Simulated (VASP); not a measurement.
# Ta2N (P-31m) in VASP: single point with LDA

Aim: the single point of Ta2N with LDA.

Everything below comes from runs of VASP 6.6.1. Logs are shortened: lines on timing, memory, paths and dates and some standing lists are left out, and cuts for length are marked.

### Step 1. The cell of the first run

Symmetry: P-31m, No. 162, trigonal system. The conventional cell has a = 5.229 Å, b = 5.229 Å, c = 4.886 Å, α = 90.00°, β = 90.00°, γ = 120.00°. Ta (site symmetry m) has 3 N at 2.12 to 2.14 Å within 2.8 Å. Within 2.8 Å of N (site symmetry 32) lie 6 Ta at 2.14 Å. N (site symmetry -3m) has 6 Ta at 2.12 Å within 2.8 Å.

### Step 2. Single point, LDA

File INCAR:

```
SYSTEM = Ta2N
PREC = Accurate ; ENCUT = 520
EDIFF = 1E-6 ; ISMEAR = -1
SIGMA = 0.15 ; LREAL = .FALSE.
LASPH = .TRUE. ; NELM = 100
ALGO = Normal ; ISIF = 2
LWAVE = .FALSE. ; LCHARG = .FALSE.
NBANDS = 50
```

File KPOINTS:

```
Automatic mesh
0
G
  12 12 8
  0 0 0
```

File POSCAR:

```
Ta2N
1.0
    5.2289405949      0.0000000000      0.0000000000
   -2.6144702974      4.5283953901      0.0000000000
    0.0000000000      0.0000000000      4.8859305182
Ta N
6 3
Direct
    0.6669978863      0.6669978863      0.7525760539
    0.0000000000      0.3330021137      0.7525760539
    0.3330021137      0.0000000000      0.7525760539
    0.3330021137      0.3330021137      0.2474239461
    0.0000000000      0.6669978863      0.2474239461
    0.6669978863      0.0000000000      0.2474239461
    0.6666666667      0.3333333333      0.5000000000
    0.3333333333      0.6666666667      0.5000000000
    0.0000000000      0.0000000000      0.0000000000
```

Potentials or basis: VASP PAW LDA potentials, release 64 (Ta_pv, N).

Command:

```
$ cat potpaw_LDA.64/Ta_pv/POTCAR potpaw_LDA.64/N/POTCAR > POTCAR
$ mpirun -np 1 vasp_std > vasp.out
```

OUTCAR:

```text
SYSTEM = Ta2N
   PREC = Accurate
   ENCUT = 520
   EDIFF = 1E-6
   ISMEAR = -1
   LREAL = .FALSE.
   LASPH = .TRUE.
   NELM = 100
   ISIF = 2

 ion  position               nearest neighbor table
   1  0.667  0.667  0.753-   9 2.12   8 2.14   7 2.14   5 2.98   6 2.98   4 2.98   3 3.02   2 3.02
                             3 3.02   2 3.02   2 3.02   3 3.02   5 3.02   6 3.02   4 3.02
   2  0.000  0.333  0.753-   9 2.12   7 2.14   8 2.14   4 2.98   6 2.98   5 2.98   3 3.02   1 3.02
                             1 3.02   3 3.02   1 3.02   3 3.02   4 3.02   6 3.02   5 3.02
   3  0.333  0.000  0.753-   9 2.12   8 2.14   7 2.14   4 2.98   5 2.98   6 2.98   2 3.02   1 3.02
                             1 3.02   2 3.02   2 3.02   1 3.02   4 3.02   5 3.02   6 3.02
   4  0.333  0.333  0.247-   9 2.12   7 2.14   8 2.14   2 2.98   3 2.98   1 2.98   6 3.02   5 3.02
                             6 3.02   5 3.02   5 3.02   6 3.02   2 3.02   3 3.02   1 3.02
   5  0.000  0.667  0.247-   9 2.12   8 2.14   7 2.14   1 2.98   3 2.98   2 2.98   6 3.02   4 3.02
                             4 3.02   6 3.02   4 3.02   6 3.02   1 3.02   3 3.02   2 3.02
   6  0.667  0.000  0.247-   9 2.12   7 2.14   8 2.14   1 2.98   2 2.98   3 2.98   5 3.02   4 3.02
                             4 3.02   5 3.02   5 3.02   4 3.02   1 3.02   2 3.02   3 3.02
   7  0.667  0.333  0.500-   2 2.14   6 2.14   3 2.14   5 2.14   4 2.14   1 2.14
   8  0.333  0.667  0.500-   5 2.14   3 2.14   6 2.14   2 2.14   1 2.14   4 2.14
   9  0.000  0.000  0.000-   3 2.12   6 2.12   5 2.12   2 2.12   1 2.12   4 2.12

  LATTYP: Found a hexagonal cell.
 ALAT       =     5.2289405949
 C/A-ratio  =     0.9344016115

  Lattice vectors:

 A1 = (   5.2289405949,   0.0000000000,   0.0000000000)
 A2 = (  -2.6144702974,   4.5283953901,   0.0000000000)
 A3 = (   0.0000000000,   0.0000000000,   4.8859305182)

Analysis of symmetry for initial positions (statically):
=====================================================================
 Subroutine PRICEL returns:
 Original cell was already a primitive cell.

 Routine SETGRP: Setting up the symmetry group for a
 hexagonal supercell.

 Subroutine GETGRP returns: Found 12 space group operations
 (whereof 12 operations were pure point group operations)
 out of a pool of 24 trial point group operations.

The static configuration has the point symmetry D_3d.

Analysis of symmetry for dynamics (positions and initial velocities):
=====================================================================
 Subroutine PRICEL returns:
 Original cell was already a primitive cell.

 Routine SETGRP: Setting up the symmetry group for a
 hexagonal supercell.

 Subroutine GETGRP returns: Found 12 space group operations
 (whereof 12 operations were pure point group operations)
 out of a pool of 24 trial point group operations.

The dynamic configuration has the point symmetry D_3d.

 Subroutine INISYM returns: Found 12 space group operations
 (whereof 12 operations are pure point group operations),
 and found     1 'primitive' translations

----------------------------------------------------------------------------------------

                                     Primitive cell

  volume of cell :     115.6925

  direct lattice vectors                    reciprocal lattice vectors
     5.228940595  0.000000000  0.000000000     0.191243328  0.110414387  0.000000000
    -2.614470297  4.528395390  0.000000000     0.000000000  0.220828774  0.000000000
     0.000000000  0.000000000  4.885930518     0.000000000  0.000000000  0.204669304

  length of vectors
     5.228940595  5.228940595  4.885930518     0.220828774  0.220828774  0.204669304

  position of ions in fractional coordinates (direct lattice)
     0.666997886  0.666997886  0.752576054
     0.000000000  0.333002114  0.752576054
     0.333002114  0.000000000  0.752576054
     0.333002114  0.333002114  0.247423946
     0.000000000  0.666997886  0.247423946
     0.666997886  0.000000000  0.247423946
     0.666666667  0.333333333  0.500000000
     0.333333333  0.666666667  0.500000000
     0.000000000  0.000000000  0.000000000

  ion indices of the primitive-cell ions
   primitive index   ion index
                 1           1
                 2           2
                 3           3
                 4           4
                 5           5
                 6           6
                 7           7
                 8           8
                 9           9

----------------------------------------------------------------------------------------

 KPOINTS: Automatic mesh

Automatic generation of k-mesh.
 Grid dimensions read from file:
 generate k-points for:   12   12    8

 Generating k-lattice:

  Cartesian coordinates                     Fractional coordinates (reciprocal lattice)
     0.015936944  0.009201199  0.000000000     0.083333333  0.000000000  0.000000000
     0.000000000  0.018402398  0.000000000     0.000000000  0.083333333  0.000000000
     0.000000000  0.000000000  0.025583663     0.000000000  0.000000000  0.125000000

  Length of vectors
     0.018402398  0.018402398  0.025583663

  Shift w.r.t. Gamma in fractional coordinates (k-lattice)
     0.000000000  0.000000000  0.000000000

 Subroutine IBZKPT returns following result:
 ===========================================

 Found    131 irreducible k-points:

 Following reciprocal coordinates:
            Coordinates               Weight
  0.000000  0.000000  0.000000      1.000000
  0.083333 -0.000000  0.000000      6.000000
  0.166667  0.000000  0.000000      6.000000
  0.250000 -0.000000  0.000000      6.000000
  0.333333 -0.000000  0.000000      6.000000
  0.416667 -0.000000  0.000000      6.000000
[... 16 lines left out ...]
  0.250000 -0.000000  0.125000     12.000000
  0.333333 -0.000000  0.125000     12.000000
 [... further k-points ...]
   k-points           NKPTS =    131   k-points in BZ     NKDIM =    131   number of bands    NBANDS=     50
   number of dos      NEDOS =    301   number of ions     NIONS =      9
   total plane-waves  NPLWV =  57600
   dimension x,y,z NGX =    40 NGY =   40 NGZ =   36
   dimension x,y,z NGXF=    80 NGYF=   80 NGZF=   72
   ions per type =               6   3
   NGX,Y,Z   is equivalent  to a cutoff of  12.72, 12.72, 12.25 a.u.
   NGXF,Y,Z  is equivalent  to a cutoff of  25.43, 25.43, 24.50 a.u.
 SYSTEM =  Ta2N
   PREC   = accura    normal or accurate (medium, high low for compatibility)
   ISTART =      0    job   : 0-new  1-cont  2-samecut
   ICHARG =      2    charge: 1-file 2-atom 10-const
   ISPIN  =      1    spin polarized calculation?
   LNONCOLLINEAR =      F non collinear calculations
   LSORBIT =      F    spin-orbit coupling
   LASPH  =      T    aspherical Exc in radial PAW
   ENCUT  =  520.0 eV  38.22 Ry    6.18 a.u.   9.72  9.72  9.08*2*pi/ulx,y,z
   NELM   =    100;   NELMIN=  2; NELMDL= -5     # of ELM steps
   EDIFF  = 0.1E-05   stopping-criterion for ELM
   LREAL  =      F    real-space projection
   EDIFFG = 0.1E-04   stopping-criterion for IOM
   NSW    =      0    number of steps for IOM
   IBRION =     -1    ionic relax: 0-MD 1-quasi-New 2-CG
   NFREE  =      0    steps in history (QN), initial steepest desc. (CG)
   ISIF   =      2    stress and relaxation
   ISYM   =      2    0-nonsym 1-usesym 2-fastsym
   POTIM  = 0.5000    time-step for ionic-motion
   TEBEG  =    0.0;   TEEND  =   0.0 temperature during run
   PSTRESS=    0.0 pullay stress
   NELECT =      81.0000    total number of electrons
   NUPDOWN=      -1.0000    fix difference up-down
   EMIN   =  10.00;   EMAX   =-10.00  energy-range for DOS
   EFERMI =   0.00;   METHOD = LEGACY
   ISMEAR =    -1;   SIGMA  =   0.15  broadening in eV -4-tet -1-fermi 0-gaus
   EFERMI_NEDOS =   21; number of points for ismear=-14 and -15
   IALGO  =     38    algorithm
   IMIX   =      4    mixing-type and parameters
     AMIX     =   0.40;   BMIX     =  1.00
     AMIX_MAG =   1.60;   BMIX_MAG =  1.00
  volume/ion in A,a.u.               =      12.85        86.75
  Fermi-wavevector in a.u.,A,eV,Ry     =   1.453677  2.747052 28.751535  2.113178
  Thomas-Fermi vector in A             =   2.570916
   LORBIT       =      0    0 simple, 1 ext, 2 COOP (PROOUT), +10 PAW based schemes
   GGA     = CA    functional components
   LHFCALC =     F    Hartree Fock is set to
   AEXX    =    0.0000 exact exchange contribution
   IVDW    =     0    specifies the selected vdW correction
   LEPSILON=     F    determine dielectric tensor
   LRPA    =     F    only Hartree local field effects (RPA)
 non-spin polarized calculation
  energy-cutoff  :      520.00
  volume of cell :      115.69
 maximum number of plane-waves:      3175
   NGX = 19   NGY = 19   NGZ = 19

 number of electron      81.0000008 magnetization

 Free energy of the ion-electron system (eV)
  ---------------------------------------------------
  ext. energy  EPLUGINS =         0.00000000
  ---------------------------------------------------
  free energy    TOTEN  =      -114.19939876 eV

  energy without entropy =     -113.95715981  energy(sigma->0) =     -114.07827928

 E-fermi :   7.6918     XC(G=0): -13.3442

 val. band max:        7.6911583288   @ k =   0.5000  -0.0000   0.3750
 cond. band min:       7.6931878342   @ k =   0.2500  -0.0000   0.0000
 fundamental gap:      0.0020295054
 Fermi energy:         7.6917943676

 k-point     1 :       0.0000    0.0000    0.0000
  band No.  band energies     occupation
      1     -27.8776      2.00000
      2     -27.4411      2.00000
      3     -27.2470      2.00000
      4     -27.2470      2.00000
      5     -27.2322      2.00000
      6     -27.2322      2.00000
[... 42 lines left out ...]
     49      10.9651      0.00000
     50      11.3812      0.00000

 k-point     2 :       0.0833   -0.0000    0.0000
  band No.  band energies     occupation
      1     -27.8700      2.00000
      2     -27.4512      2.00000
      3     -27.2800      2.00000
      4     -27.2778      2.00000
      5     -27.2356      2.00000
      6     -27.2084      2.00000
[... 42 lines left out ...]
     49      11.0178      0.00000
     50      11.0494      0.00000

 k-point     3 :       0.1667    0.0000    0.0000
  band No.  band energies     occupation
      1     -27.8475      2.00000
      2     -27.4739      2.00000
      3     -27.3186      2.00000
      4     -27.3037      2.00000
      5     -27.2660      2.00000
      6     -27.1794      2.00000
[... 42 lines left out ...]
     49      10.5939      0.00000
     50      11.1957      0.00000

 k-point     4 :       0.2500   -0.0000    0.0000
  band No.  band energies     occupation
      1     -27.8120      2.00000
      2     -27.4986      2.00000
      3     -27.3395      2.00000
      4     -27.3098      2.00000
      5     -27.3014      2.00000
      6     -27.1806      2.00000
[... 999 lines left out ...]
 k-point    23 :       0.2500   -0.0000    0.1250
  band No.  band energies     occupation
      1     -27.7895      2.00000
      2     -27.5283      2.00000
      3     -27.3872      2.00000
      4     -27.3348      2.00000
      5     -27.2488      2.00000
      6     -27.1687      2.00000
[... 42 lines left out ...]
     49      10.8445      0.00000
     50      11.1034      0.00000

 k-point    24 :       0.3333   -0.0000    0.1250
  band No.  band energies     occupation
      1     -27.7584      2.00000
      2     -27.5422      2.00000
      3     -27.3928      2.00000
      4     -27.3387      2.00000
      5     -27.2475      2.00000
      6     -27.2076      2.00000
[... 42 lines left out ...]
     49      10.8410      0.00000
     50      11.2970      0.00000

 [... further k-points ...]

------------------------ aborting loop because EDIFF is reached ----------------------------------------

  FORCE on cell =-STRESS in cart. coord.  units (eV):
  Direction    XX          YY          ZZ          XY          YZ          ZX
  --------------------------------------------------------------------------------------
  -------------------------------------------------------------------------------------
  Total        1.1280221      1.1280221      1.1511905      0.0000000      0.0000000     -0.0000000
  in kB       15.6215038     15.6215038     15.9423538      0.0000000      0.0000000     -0.0000000
  external PRESSURE =      15.7284538 kB  Pullay stress =       0.0000000 kB

 VOLUME and BASIS-vectors are now :
 -----------------------------------------------------------------------------
  energy-cutoff  :      520.00
  volume of cell :      115.69
      direct lattice vectors                 reciprocal lattice vectors
     5.228940595  0.000000000  0.000000000     0.191243328  0.110414387  0.000000000
    -2.614470297  4.528395390  0.000000000     0.000000000  0.220828774  0.000000000
     0.000000000  0.000000000  4.885930518     0.000000000  0.000000000  0.204669304

 POSITION                                       TOTAL-FORCE (eV/Angst)
 -----------------------------------------------------------------------------------
      1.74385      3.02043      3.67703        -0.002394     -0.004147      0.014893
     -0.87062      1.50797      3.67703        -0.002394      0.004147      0.014893
      1.74125      0.00000      3.67703         0.004789     -0.000000      0.014893
      0.87062      1.50797      1.20890         0.002394      0.004147     -0.014893
     -1.74385      3.02043      1.20890         0.002394     -0.004147     -0.014893
      3.48769      0.00000      1.20890        -0.004789      0.000000     -0.014893
      2.61447      1.50947      2.44297        -0.000000      0.000000     -0.000000
     -0.00000      3.01893      2.44297         0.000000     -0.000000     -0.000000
      0.00000      0.00000      0.00000         0.000000      0.000000     -0.000000
 -----------------------------------------------------------------------------------
    total drift:                               -0.000000     -0.000000      0.000000

  FREE ENERGIE OF THE ION-ELECTRON SYSTEM (eV)
  ---------------------------------------------------
  free  energy   TOTEN  =      -114.1993987580 eV

  energy  without entropy=     -113.9571598100  energy(sigma->0) =     -114.07827928
```

It took 12 min on 1 thread of AMD EPYC 7R13, shared host; peak memory 0.59 GiB.

Results:

```yaml
Free_energy: -114.1994 eV
Pressure: 1.6 GPa
Largest_force: 0.016 eV/Å
Band_gap_on_the_k_mesh: zero (an odd number of electrons rules out a gap without spin polarisation)
```

Forces in eV/Å, atoms in the order of the input:
```
Ta  -0.002 -0.004  0.015
Ta  -0.002  0.004  0.015
Ta   0.005  0.000  0.015
Ta   0.002  0.004 -0.015
Ta   0.002 -0.004 -0.015
Ta  -0.005  0.000 -0.015
N    0.000  0.000  0.000
N    0.000  0.000  0.000
N    0.000  0.000  0.000
```

Levels at points of the mesh, in eV from the Fermi level:
```tsv
k point	band 37	band 38	band 39	band 40	band 41	band 42	band 43	band 44	band 45	band 46
(0.00, 0.00, 0.00)	-1.52	-0.88	-0.47	-0.47	-0.36	-0.13	-0.13	0.73	0.73	1.83
(0.50, 0.00, 0.00)	-2.11	-2.01	-1.36	0.40	0.61	0.95	1.01	1.91	2.33	2.49
(0.00, 0.00, 0.50)	-1.70	-1.70	-1.40	-1.40	-0.99	0.65	0.65	0.84	2.15	2.15
(0.50, 0.00, 0.50)	-2.17	-1.31	-1.25	-0.75	-0.01	0.16	0.22	0.72	1.05	2.79
```

Caveat: spin-orbit coupling is left out, which moves the levels of the heavy elements.
